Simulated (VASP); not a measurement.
# GaSb (F-43m) in VASP: further runs

GaSb is run at these levels: r2SCAN0, r2SCAN; tasks: single point.

Program: VASP 6.6.1. These are calculated values, not measurements. Logs are shortened: lines on timing, memory, paths and dates and some standing lists are left out, and cuts for length are marked.

### Step 1. The cell of the first run

It takes space group F-43m (No. 216, cubic). Conventional cell: a = 6.077 Å, b = 6.077 Å, c = 6.077 Å, α = 90.00°, β = 90.00°, γ = 90.00°. Within 3.5 Å of Sb (site symmetry -43m) lie 4 Ga at 2.63 Å. Within 3.5 Å of Ga (site symmetry -43m) lie 4 Sb at 2.63 Å.

### Step 2. Single point, r2SCAN0

File POSCAR:

```
GaSb
1.0
    0.0000000000      3.0384691801      3.0384691801
    3.0384691801      0.0000000000      3.0384691801
    3.0384691801      3.0384691801      0.0000000000
Sb Ga
1 1
Direct
    0.7500000000      0.7500000000      0.7500000000
    0.0000000000      0.0000000000      0.0000000000
```

File INCAR.step1:

```
SYSTEM = GaSb
ALGO = Normal ; EDIFF = 1E-5
ENCUT = 520 ; GGA = PE
ISIF = 2 ; ISMEAR = -1
LASPH = .True. ; LCHARG = .False.
LREAL = .False. ; LWAVE = .True.
NBANDS = 16 ; NELM = 80
PREC = Accurate ; SIGMA = 0.05
```

File INCAR.step2:

```
SYSTEM = GaSb
AEXX = 0.25 ; ALGO = Normal
EDIFF = 1E-6 ; ENCUT = 520
ISIF = 2 ; ISMEAR = -1
ISTART = 1 ; LASPH = .True.
LCHARG = .False. ; LHFCALC = .True.
LMIXTAU = .True. ; LREAL = .False.
LWAVE = .False. ; METAGGA = R2SCAN
NBANDS = 16 ; NELM = 80
PREC = Accurate ; PRECFOCK = Normal
SIGMA = 0.05
```

File KPOINTS:

```
k-points
0
Gamma
  4 4 4
  0 0 0
```

Potentials or basis: VASP PAW PBE potentials, release 64 (Sb, Ga_d).

Run with:

```console
cat potpaw_PBE.64/Sb/POTCAR potpaw_PBE.64/Ga_d/POTCAR > POTCAR
cp INCAR.step1 INCAR
mpirun -np 1 vasp_std > vasp.out
cp INCAR.step2 INCAR
mpirun -np 1 vasp_std > vasp.out
```

OUTCAR:

```text
SYSTEM = GaSb
   AEXX = 0.25
   EDIFF = 1E-6
   ENCUT = 520
   ISIF = 2
   ISMEAR = -1
   ISTART = 1
   LASPH = .True.
   LHFCALC = .True.
   LREAL = .False.
   METAGGA = R2SCAN
   NELM = 80
   PREC = Accurate
   PRECFOCK = Normal

 ion  position               nearest neighbor table
   1  0.750  0.750  0.750-   2 2.63   2 2.63   2 2.63   2 2.63
   2  0.000  0.000  0.000-   1 2.63   1 2.63   1 2.63   1 2.63

  LATTYP: Found a face centered cubic cell.
 ALAT       =     6.0769383602

  Lattice vectors:

 A1 = (   0.0000000000,   3.0384691801,   3.0384691801)
 A2 = (   3.0384691801,   0.0000000000,   3.0384691801)
 A3 = (   3.0384691801,   3.0384691801,   0.0000000000)

Analysis of symmetry for initial positions (statically):
=====================================================================
 Subroutine PRICEL returns:
 Original cell was already a primitive cell.

 Routine SETGRP: Setting up the symmetry group for a
 face centered cubic supercell.

 Subroutine GETGRP returns: Found 24 space group operations
 (whereof 24 operations were pure point group operations)
 out of a pool of 48 trial point group operations.

The static configuration has the point symmetry T_d .

Analysis of symmetry for dynamics (positions and initial velocities):
=====================================================================
 Subroutine PRICEL returns:
 Original cell was already a primitive cell.

 Routine SETGRP: Setting up the symmetry group for a
 face centered cubic supercell.

 Subroutine GETGRP returns: Found 24 space group operations
 (whereof 24 operations were pure point group operations)
 out of a pool of 48 trial point group operations.

The dynamic configuration has the point symmetry T_d .

 Subroutine INISYM returns: Found 24 space group operations
 (whereof 24 operations are pure point group operations),
 and found     1 'primitive' translations

----------------------------------------------------------------------------------------

                                     Primitive cell

  volume of cell :      56.1041

  direct lattice vectors                    reciprocal lattice vectors
     0.000000000  3.038469180  3.038469180    -0.164556548  0.164556548  0.164556548
     3.038469180  0.000000000  3.038469180     0.164556548 -0.164556548  0.164556548
     3.038469180  3.038469180  0.000000000     0.164556548  0.164556548 -0.164556548

  length of vectors
     4.297044323  4.297044323  4.297044323     0.285020302  0.285020302  0.285020302

  position of ions in fractional coordinates (direct lattice)
     0.750000000  0.750000000  0.750000000
     0.000000000  0.000000000  0.000000000

  ion indices of the primitive-cell ions
   primitive index   ion index
                 1           1
                 2           2

----------------------------------------------------------------------------------------

 KPOINTS: k-points

Automatic generation of k-mesh.
 Grid dimensions read from file:
 generate k-points for:    4    4    4

 Generating k-lattice:

  Cartesian coordinates                     Fractional coordinates (reciprocal lattice)
    -0.041139137  0.041139137  0.041139137     0.250000000  0.000000000  0.000000000
     0.041139137 -0.041139137  0.041139137     0.000000000  0.250000000  0.000000000
     0.041139137  0.041139137 -0.041139137     0.000000000  0.000000000  0.250000000

  Length of vectors
     0.071255076  0.071255076  0.071255076

  Shift w.r.t. Gamma in fractional coordinates (k-lattice)
     0.000000000  0.000000000  0.000000000

 Subroutine IBZKPT returns following result:
 ===========================================

 Found      8 irreducible k-points:

 Following reciprocal coordinates:
            Coordinates               Weight
  0.000000  0.000000  0.000000      1.000000
  0.250000  0.000000  0.000000      8.000000
  0.500000  0.000000  0.000000      4.000000
  0.250000  0.250000  0.000000      6.000000
  0.500000  0.250000  0.000000     24.000000
 -0.250000  0.250000  0.000000     12.000000
  0.500000  0.500000  0.000000      3.000000
 -0.250000  0.500000  0.250000      6.000000
   k-points           NKPTS =      8   k-points in BZ     NKDIM =     64   number of bands    NBANDS=     16
   number of dos      NEDOS =    301   number of ions     NIONS =      2
   total plane-waves  NPLWV =  32768
   dimension x,y,z NGX =    32 NGY =   32 NGZ =   32
   dimension x,y,z NGXF=    64 NGYF=   64 NGZF=   64
   ions per type =               1   1
   NGX,Y,Z   is equivalent  to a cutoff of  12.38, 12.38, 12.38 a.u.
   NGXF,Y,Z  is equivalent  to a cutoff of  24.76, 24.76, 24.76 a.u.
 SYSTEM =  GaSb
   PREC   = accura    normal or accurate (medium, high low for compatibility)
   ISTART =      1    job   : 0-new  1-cont  2-samecut
   ICHARG =      0    charge: 1-file 2-atom 10-const
   ISPIN  =      1    spin polarized calculation?
   LNONCOLLINEAR =      F non collinear calculations
   LSORBIT =      F    spin-orbit coupling
[... 94 lines left out ...]
      9       3.4180      2.00000
     10       6.6678      0.00000
     11       9.5008      0.00000
     12       9.5009      0.00000
     13      11.4233      0.00000
     14      13.3547      0.00000
     15      13.6734      0.00000
     16      13.6734      0.00000

 k-point     3 :       0.5000    0.0000    0.0000
  band No.  band energies     occupation
      1     -13.9315      2.00000
      2     -13.9003      2.00000
      3     -13.9003      2.00000
      4     -13.8527      2.00000
      5     -13.8527      2.00000
      6      -6.9379      2.00000
      7      -3.0113      2.00000
      8       2.8808      2.00000
      9       2.8809      2.00000
     10       6.2154      0.00000
     11       9.5870      0.00000
     12       9.5871      0.00000
     13      12.5097      0.00000
     14      15.8624      0.00000
     15      16.3870      0.00000
     16      16.3871      0.00000

 k-point     4 :       0.2500    0.2500    0.0000
  band No.  band energies     occupation
      1     -13.9310      2.00000
      2     -13.8993      2.00000
      3     -13.8993      2.00000
      4     -13.8576      2.00000
      5     -13.8506      2.00000
      6      -7.8835      2.00000
      7      -0.1213      2.00000
      8       2.3105      2.00000
      9       2.3105      2.00000
     10       6.8924      0.00000
     11       8.6152      0.00000
     12      11.6401      0.00000
     13      11.6401      0.00000
     14      12.7308      0.00000
     15      15.5078      0.00000
     16      15.6237      0.00000

 k-point     5 :       0.5000    0.2500    0.0000
  band No.  band energies     occupation
      1     -13.9389      2.00000
      2     -13.8944      2.00000
      3     -13.8931      2.00000
      4     -13.8584      2.00000
      5     -13.8511      2.00000
      6      -6.5831      2.00000
      7      -2.7071      2.00000
      8       0.7248      2.00000
      9       1.9199      2.00000
     10       7.2975      0.00000
     11       9.9647      0.00000
     12      11.2136      0.00000
     13      11.9568      0.00000
     14      15.5018      0.00000
     15      16.5110      0.00000
     16      16.9779      0.00000

 k-point     6 :      -0.2500    0.2500    0.0000
  band No.  band energies     occupation
      1     -13.9325      2.00000
      2     -13.8987      2.00000
      3     -13.8977      2.00000
      4     -13.8543      2.00000
      5     -13.8537      2.00000
      6      -7.0902      2.00000
      7      -1.9335      2.00000
      8       0.5844      2.00000
      9       2.8129      2.00000
     10       7.8513      0.00000
     11      10.6166      0.00000
     12      10.7455      0.00000
     13      11.1500      0.00000
     14      13.0737      0.00000
     15      15.0000      0.00000
     16      17.0930      0.00000

 k-point     7 :       0.5000    0.5000    0.0000
  band No.  band energies     occupation
      1     -13.9484      2.00000
      2     -13.8865      2.00000
      3     -13.8865      2.00000
      4     -13.8642      2.00000
      5     -13.8487      2.00000
      6      -5.9365      2.00000
      7      -3.4884      2.00000
      8       1.2338      2.00000
      9       1.2338      2.00000
     10       6.5234      0.00000
     11       6.8393      0.00000
     12      15.3751      0.00000
     13      15.3751      0.00000
     14      16.8445      0.00000
     15      17.5969      0.00000
     16      17.7318      0.00000

 k-point     8 :      -0.2500    0.5000    0.2500
  band No.  band energies     occupation
      1     -13.9417      2.00000
      2     -13.8941      2.00000
      3     -13.8879      2.00000
      4     -13.8588      2.00000
      5     -13.8523      2.00000
      6      -5.8829      2.00000
      7      -3.3165      2.00000
      8       0.3746      2.00000
      9       0.6439      2.00000
     10       9.7712      0.00000
     11      10.1224      0.00000
     12      10.5487      0.00000
     13      10.6632      0.00000
     14      16.5656      0.00000
     15      16.6243      0.00000
     16      18.0167      0.00000

------------------------ aborting loop because EDIFF is reached ----------------------------------------

  FORCE on cell =-STRESS in cart. coord.  units (eV):
  Direction    XX          YY          ZZ          XY          YZ          ZX
  --------------------------------------------------------------------------------------
  -------------------------------------------------------------------------------------
  Total        0.0315999      0.0315999      0.0315999      0.0000000      0.0000000      0.0000000
  in kB        0.9024064      0.9024064      0.9024064      0.0000000      0.0000000      0.0000000
  external PRESSURE =       0.9024064 kB  Pullay stress =       0.0000000 kB

 VOLUME and BASIS-vectors are now :
 -----------------------------------------------------------------------------
  energy-cutoff  :      520.00
  volume of cell :       56.10
      direct lattice vectors                 reciprocal lattice vectors
     0.000000000  3.038469180  3.038469180    -0.164556548  0.164556548  0.164556548
     3.038469180  0.000000000  3.038469180     0.164556548 -0.164556548  0.164556548
     3.038469180  3.038469180  0.000000000     0.164556548  0.164556548 -0.164556548

 POSITION                                       TOTAL-FORCE (eV/Angst)
 -----------------------------------------------------------------------------------
      4.55770      4.55770      4.55770         0.000000      0.000000      0.000000
      0.00000      0.00000      0.00000        -0.000000     -0.000000     -0.000000
 -----------------------------------------------------------------------------------
    total drift:                               -0.000148     -0.000044     -0.000083

  FREE ENERGIE OF THE ION-ELECTRON SYSTEM (eV)
  ---------------------------------------------------
  free  energy   TOTEN  =       -32.6500251205 eV

  energy  without entropy=      -32.6500251200  energy(sigma->0) =      -32.65002512
```

Run time: 6 min. Hardware: 1 thread of AMD EPYC 9R45 (Zen 5), shared host; peak memory 0.17 GiB.

Results:

```
Free energy            : -32.6500 eV
Pressure               : 0.1 GPa
Band gap on the k mesh : 1.99 eV
```

Caveat: the k points lie up to 0.45 Å⁻¹ apart; the PAW data sets were made with another functional, which shifts forces and pressure a little; spin-orbit coupling is left out, which moves the levels of the heavy elements.

(Continued in part 2 of 2.)
